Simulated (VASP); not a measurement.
# C (P-1) in VASP: single point with PBEsol

Aim: the single point of C with PBEsol.

Program: VASP 6.6.1. These are calculated values, not measurements. Logs are shortened: lines on timing, memory, paths and dates and some standing lists are left out, and cuts for length are marked.

## (1) The cell of the first run

The typed cell holds 10 atoms: a = 2.459 Å, b = 3.891 Å, c = 10.460 Å, α = 92.23°, β = 90.03°, γ = 108.29°.

## (2) Single point, PBEsol (the part above a cut slid along it)

INCAR reads:

```
PREC = Accurate ; ENCUT = 520
EDIFF = 1E-7 ; ISMEAR = 0
SIGMA = 0.05 ; LREAL = False
LASPH = True ; NELM = 60
ALGO = Fast ; ISIF = 2
LWAVE = False ; LCHARG = False
GGA = PS ; NBANDS = 31
```

KPOINTS reads:

```
regular mesh
0
Gamma
  11 7 3
```

POSCAR reads:

```
C
1.0
   -2.1294220588     -1.2294315772      0.0088643343
    1.3950280734      0.0000000000     -3.6324024213
    5.1033437843     -8.8109263031      2.3964860002
C
10
Direct
    0.8222021784      0.1444058493      0.0666694635
    0.3888688450      0.2777391826      0.2666694635
   -0.0444644883      0.4110725160      0.4666694635
    0.5222021783      0.5444058493      0.6666694635
    0.0888688450      0.6777391826      0.8666694635
    0.6111311550     -0.2777391826      0.9333305365
    0.3444644883      0.1889274840      0.1333305365
    0.9111311550      0.3222608174      0.3333305365
    0.4777978216      0.4555941507      0.5333305365
    0.0444644883      0.5889274840      0.7333305365
```

Potentials or basis: VASP PAW PBE potentials, release 64 (C).

Run with:

```
$ cat potpaw_PBE.64/C/POTCAR > POTCAR
$ mpirun -np 1 vasp_std > vasp.out
```

OUTCAR:

```text
PREC = Accurate
   ENCUT = 520
   EDIFF = 1E-7
   ISMEAR = 0
   LREAL = False
   LASPH = True
   NELM = 60
   ISIF = 2
   GGA = PS

 ion  position               nearest neighbor table
   1  0.822  0.144  0.067-   7 1.42   7 1.42   6 2.05
   2  0.389  0.278  0.267-   8 1.42   8 1.42   7 1.42
   3  0.956  0.411  0.467-   9 1.42   9 1.42   8 1.42
   4  0.522  0.544  0.667-  10 1.42  10 1.42   9 1.42
   5  0.089  0.678  0.867-   6 1.42   6 1.42  10 1.42
   6  0.611  0.722  0.933-   5 1.42   5 1.42   1 2.05
   7  0.344  0.189  0.133-   1 1.42   1 1.42   2 1.42
   8  0.911  0.322  0.333-   2 1.42   2 1.42   3 1.42
   9  0.478  0.456  0.533-   3 1.42   3 1.42   4 1.42
  10  0.044  0.589  0.733-   4 1.42   4 1.42   5 1.42

  LATTYP: Found a triclinic cell.
 ALAT       =     3.8962629271
 B/A-ratio  =     0.6310830175
 C/A-ratio  =     2.6847229442
 COS(alpha) =     0.0005248132
 COS(beta)  =     0.0392378038
 COS(gamma) =     0.3176507203

  Lattice vectors:

 A1 = (  -0.7343939854,  -1.2294315772,  -3.6235380870)
 A2 = (  -2.1294220588,  -1.2294315772,   0.0088643343)
 A3 = (  -5.1033437843,   8.8109263031,  -2.3964860002)

Analysis of symmetry for initial positions (statically):
=====================================================================
 Subroutine PRICEL returns:
 Original cell was already a primitive cell.

 Routine SETGRP: Setting up the symmetry group for a
 triclinic supercell.

 Subroutine GETGRP returns: Found  2 space group operations
 (whereof  1 operations were pure point group operations)
 out of a pool of  2 trial point group operations.

The static configuration has the point symmetry C_1 .
 The point group associated with its full space group is S_2 .

Analysis of symmetry for dynamics (positions and initial velocities):
=====================================================================
 Subroutine PRICEL returns:
 Original cell was already a primitive cell.

 Routine SETGRP: Setting up the symmetry group for a
 triclinic supercell.

 Subroutine GETGRP returns: Found  2 space group operations
 (whereof  1 operations were pure point group operations)
 out of a pool of  2 trial point group operations.

The dynamic configuration has the point symmetry C_1 .
 The point group associated with its full space group is S_2 .

 Subroutine INISYM returns: Found  2 space group operations
 (whereof  1 operations are pure point group operations),
 and found     1 'primitive' translations

----------------------------------------------------------------------------------------

                                     Primitive cell

  volume of cell :      94.9435

  direct lattice vectors                    reciprocal lattice vectors
    -2.129422059 -1.229431577  0.008864334    -0.337093462 -0.230458806 -0.129461108
     1.395028073  0.000000000 -3.632402421     0.030209681 -0.054225601 -0.263697833
     5.103343784 -8.810926303  2.396486000     0.047036297 -0.081338402  0.018064341

  length of vectors
     2.458865365  3.891073204 10.460386477     0.428373017  0.270905127  0.095680036

  position of ions in fractional coordinates (direct lattice)
     0.822202178  0.144405849  0.066669463
     0.388868845  0.277739183  0.266669464
     0.955535512  0.411072516  0.466669463
     0.522202178  0.544405849  0.666669463
     0.088868845  0.677739183  0.866669464
     0.611131155  0.722260817  0.933330537
     0.344464488  0.188927484  0.133330536
     0.911131155  0.322260817  0.333330537
     0.477797822  0.455594151  0.533330537
     0.044464488  0.588927484  0.733330536

  ion indices of the primitive-cell ions
   primitive index   ion index
                 1           1
                 2           2
                 3           3
                 4           4
                 5           5
                 6           6
                 7           7
                 8           8
                 9           9
                10          10

----------------------------------------------------------------------------------------

 KPOINTS: regular mesh

Automatic generation of k-mesh.
 Grid dimensions read from file:
 generate k-points for:   11    7    3

 Generating k-lattice:

  Cartesian coordinates                     Fractional coordinates (reciprocal lattice)
    -0.030644860 -0.020950801 -0.011769192     0.090909091  0.000000000 -0.000000000
     0.004315669 -0.007746514 -0.037671119    -0.000000000  0.142857143  0.000000000
     0.015678766 -0.027112801  0.006021447     0.000000000 -0.000000000  0.333333333

  Length of vectors
     0.038943002  0.038700732  0.031893345

  Shift w.r.t. Gamma in fractional coordinates (k-lattice)
     0.000000000  0.000000000  0.000000000

 Subroutine IBZKPT returns following result:
 ===========================================

 Found    116 irreducible k-points:

 Following reciprocal coordinates:
            Coordinates               Weight
  0.000000  0.000000  0.000000      1.000000
  0.090909  0.000000  0.000000      2.000000
  0.181818  0.000000 -0.000000      2.000000
  0.272727  0.000000 -0.000000      2.000000
  0.363636  0.000000  0.000000      2.000000
  0.454545  0.000000 -0.000000      2.000000
[... 16 lines left out ...]
  0.454545  0.285714 -0.000000      2.000000
 -0.454545  0.285714 -0.000000      2.000000
 [... further k-points ...]
   k-points           NKPTS =    116   k-points in BZ     NKDIM =    116   number of bands    NBANDS=     31
   number of dos      NEDOS =    301   number of ions     NIONS =     10
   total plane-waves  NPLWV =  43200
   dimension x,y,z NGX =    18 NGY =   30 NGZ =   80
   dimension x,y,z NGXF=    36 NGYF=   60 NGZF=  160
   ions per type =              10
   NGX,Y,Z   is equivalent  to a cutoff of  12.17, 12.82, 12.71 a.u.
   NGXF,Y,Z  is equivalent  to a cutoff of  24.34, 25.63, 25.43 a.u.
 SYSTEM =  unknown system
   PREC   = accura    normal or accurate (medium, high low for compatibility)
   ISTART =      0    job   : 0-new  1-cont  2-samecut
   ICHARG =      2    charge: 1-file 2-atom 10-const
   ISPIN  =      1    spin polarized calculation?
   LNONCOLLINEAR =      F non collinear calculations
   LSORBIT =      F    spin-orbit coupling
   LASPH  =      T    aspherical Exc in radial PAW
   ENCUT  =  520.0 eV  38.22 Ry    6.18 a.u.   4.57  7.23 19.45*2*pi/ulx,y,z
   NELM   =     60;   NELMIN=  2; NELMDL= -5     # of ELM steps
   EDIFF  = 0.1E-06   stopping-criterion for ELM
   LREAL  =      F    real-space projection
   EDIFFG = 0.1E-05   stopping-criterion for IOM
   NSW    =      0    number of steps for IOM
   IBRION =     -1    ionic relax: 0-MD 1-quasi-New 2-CG
   NFREE  =      0    steps in history (QN), initial steepest desc. (CG)
   ISIF   =      2    stress and relaxation
   ISYM   =      2    0-nonsym 1-usesym 2-fastsym
   POTIM  = 0.5000    time-step for ionic-motion
   TEBEG  =    0.0;   TEEND  =   0.0 temperature during run
   PSTRESS=    0.0 pullay stress
   NELECT =      40.0000    total number of electrons
   NUPDOWN=      -1.0000    fix difference up-down
   EMIN   =  10.00;   EMAX   =-10.00  energy-range for DOS
   EFERMI =   0.00;   METHOD = LEGACY
   ISMEAR =     0;   SIGMA  =   0.05  broadening in eV -4-tet -1-fermi 0-gaus
   EFERMI_NEDOS =   21; number of points for ismear=-14 and -15
   IALGO  =     68    algorithm
   IMIX   =      4    mixing-type and parameters
     AMIX     =   0.40;   BMIX     =  1.00
     AMIX_MAG =   1.60;   BMIX_MAG =  1.00
  volume/ion in A,a.u.               =       9.49        64.07
  Fermi-wavevector in a.u.,A,eV,Ry     =   1.227269  2.319202 20.492948  1.506189
  Thomas-Fermi vector in A             =   2.362239
   LORBIT       =      0    0 simple, 1 ext, 2 COOP (PROOUT), +10 PAW based schemes
   GGA     = PS    functional components
   LHFCALC =     F    Hartree Fock is set to
   AEXX    =    0.0000 exact exchange contribution
   IVDW    =     0    specifies the selected vdW correction
   LEPSILON=     F    determine dielectric tensor
   LRPA    =     F    only Hartree local field effects (RPA)
 non-spin polarized calculation
 RMM-DIIS sequential band-by-band and
 Gauss-broadening in eV      SIGMA  =   0.05
  energy-cutoff  :      520.00
  volume of cell :       94.94
 maximum number of plane-waves:      2585
   NGX =  9   NGY = 15   NGZ = 39

 number of electron      40.0000003 magnetization

 Free energy of the ion-electron system (eV)
  ---------------------------------------------------
  ext. energy  EPLUGINS =         0.00000000
  ---------------------------------------------------
  free energy    TOTEN  =       -92.77793199 eV

  energy without entropy =      -92.77740852  energy(sigma->0) =      -92.77767025

 E-fermi :   3.8695     XC(G=0): -10.1537

 val. band max:        3.8549862215   @ k =  -0.3636   0.1429   0.3333
 cond. band min:       3.8863865559   @ k =   0.3636   0.1429   0.0000
 fundamental gap:      0.0314003345
 Fermi energy:         3.8695392548

 k-point     1 :       0.0000    0.0000    0.0000
  band No.  band energies     occupation
      1     -15.5206      2.00000
      2     -14.7659      2.00000
      3     -14.0823      2.00000
      4     -12.0911      2.00000
      5     -11.2416      2.00000
      6      -7.6637      2.00000
[... 23 lines left out ...]
     30      12.2511      0.00000
     31      12.8801      0.00000

 k-point     2 :       0.0909    0.0000    0.0000
  band No.  band energies     occupation
      1     -15.3689      2.00000
      2     -14.6194      2.00000
      3     -13.9290      2.00000
      4     -11.9620      2.00000
      5     -11.0949      2.00000
      6      -7.5734      2.00000
[... 23 lines left out ...]
     30      12.8812      0.00000
     31      12.9352      0.00000

 k-point     3 :       0.1818    0.0000   -0.0000
  band No.  band energies     occupation
      1     -14.9161      2.00000
      2     -14.1816      2.00000
      3     -13.4717      2.00000
      4     -11.5754      2.00000
      5     -10.6591      2.00000
      6      -7.3296      2.00000
[... 23 lines left out ...]
     30      12.9722      0.00000
     31      13.0885      0.00000

 k-point     4 :       0.2727    0.0000   -0.0000
  band No.  band energies     occupation
      1     -14.1686      2.00000
      2     -13.4583      2.00000
      3     -12.7188      2.00000
      4     -10.9364      2.00000
      5      -9.9473      2.00000
      6      -7.2665      2.00000
[... 23 lines left out ...]
     30      12.7051      0.00000
     31      12.8615      0.00000

 k-point     5 :       0.3636    0.0000    0.0000
  band No.  band energies     occupation
      1     -13.1388      2.00000
      2     -12.4617      2.00000
      3     -11.6907      2.00000
      4     -10.0913      2.00000
      5      -9.0112      2.00000
      6      -8.4699      2.00000
[... 23 lines left out ...]
     30      13.0260      0.00000
     31      13.7041      0.00000
[... 542 lines left out ...]
     30      14.2765      0.00000
     31      14.4606      0.00000

 k-point    22 :       0.3636    0.2857    0.0000
  band No.  band energies     occupation
      1     -13.0158      2.00000
      2     -12.4523      2.00000
      3     -11.4119      2.00000
      4     -10.3076      2.00000
      5      -8.6752      2.00000
      6      -8.6188      2.00000
[... 23 lines left out ...]
     30      14.6003      0.00000
     31      15.0306      0.00000

 k-point    23 :       0.4545    0.2857   -0.0000
  band No.  band energies     occupation
      1     -11.7588      2.00000
      2     -11.2258      2.00000
      3     -10.4521      2.00000
      4     -10.3760      2.00000
      5      -9.3558      2.00000
      6      -9.0495      2.00000
[... 23 lines left out ...]
     30      14.2624      0.00000
     31      14.3602      0.00000

 k-point    24 :      -0.4545    0.2857   -0.0000
  band No.  band energies     occupation
      1     -11.9097      2.00000
      2     -11.2308      2.00000
      3     -10.6197      2.00000
      4     -10.3288      2.00000
      5      -9.5197      2.00000
      6      -8.5841      2.00000
[... 23 lines left out ...]
     30      12.8537      0.00000
     31      14.2123      0.00000

 [... further k-points ...]

------------------------ aborting loop because EDIFF is reached ----------------------------------------

  FORCE on cell =-STRESS in cart. coord.  units (eV):
  Direction    XX          YY          ZZ          XY          YZ          ZX
  --------------------------------------------------------------------------------------
  -------------------------------------------------------------------------------------
  Total       -0.9879706     -3.2590751     -3.2172606      1.8073425     -3.5840746      2.0544913
  in kB      -16.6720657    -54.9970954    -54.2914738     30.4990180    -60.4814824     34.6696692
  external PRESSURE =     -41.9868783 kB  Pullay stress =       0.0000000 kB

 VOLUME and BASIS-vectors are now :
 -----------------------------------------------------------------------------
  energy-cutoff  :      520.00
  volume of cell :       94.94
      direct lattice vectors                 reciprocal lattice vectors
    -2.129422059 -1.229431577  0.008864334    -0.337093462 -0.230458806 -0.129461108
     1.395028073  0.000000000 -3.632402421     0.030209681 -0.054225601 -0.263697833
     5.103343784 -8.810926303  2.396486000     0.047036297 -0.081338402  0.018064341

 POSITION                                       TOTAL-FORCE (eV/Angst)
 -----------------------------------------------------------------------------------
     -1.20913     -1.59826     -0.35748        -0.728530      1.315069      4.179807
      0.92029     -2.82769     -0.36634         0.206924     -0.367188     -0.619532
      0.92029     -5.28656     -0.36634         0.044733     -0.084881      0.074284
      3.04972     -6.51599     -0.37521         0.065336     -0.122007     -0.006446
      5.17914     -7.74542     -0.38407         0.712110     -1.248001     -0.169845
      4.46932     -8.97485     -0.38141         0.728530     -1.315069     -4.179807
      0.21048     -1.59826     -0.36368        -0.712110      1.248001      0.169845
      0.21048     -4.05712     -0.36368        -0.065336      0.122007      0.006446
      2.33990     -5.28656     -0.37255        -0.044733      0.084881     -0.074284
      4.46932     -6.51599     -0.38141        -0.206924      0.367188      0.619532
 -----------------------------------------------------------------------------------
    total drift:                               -0.000001      0.000002      0.000001

  FREE ENERGIE OF THE ION-ELECTRON SYSTEM (eV)
  ---------------------------------------------------
  free  energy   TOTEN  =       -92.7779319864 eV

  energy  without entropy=      -92.7774085195  energy(sigma->0) =      -92.77767025
```

It took 5 min on 1 thread of Oxide Virtual Turin-like, shared host; peak memory 0.31 GiB.

What came out:

```yaml
Free_energy: -92.7779 eV
Pressure: -4.2 GPa
Largest_force: 4.442 eV/Å
Band_gap_on_the_k_mesh: zero (bands 20 and 21 overlap by 0.34 eV)
```

Forces on the atoms (eV/Å):
```
C   -0.729  1.315  4.180
C    0.207 -0.367 -0.620
C    0.045 -0.085  0.074
C    0.065 -0.122 -0.006
C    0.712 -1.248 -0.170
C    0.729 -1.315 -4.180
C   -0.712  1.248  0.170
C   -0.065  0.122  0.006
C   -0.045  0.085 -0.074
C   -0.207  0.367  0.620
```

Caveat: the cell differs from its parent crystal (the part above a cut slid along it); the cell stands under tension; the PAW data sets were made with another functional, which shifts forces and pressure a little.

The gap in the log of VASP goes by the Fermi energy; the results here count the filled bands.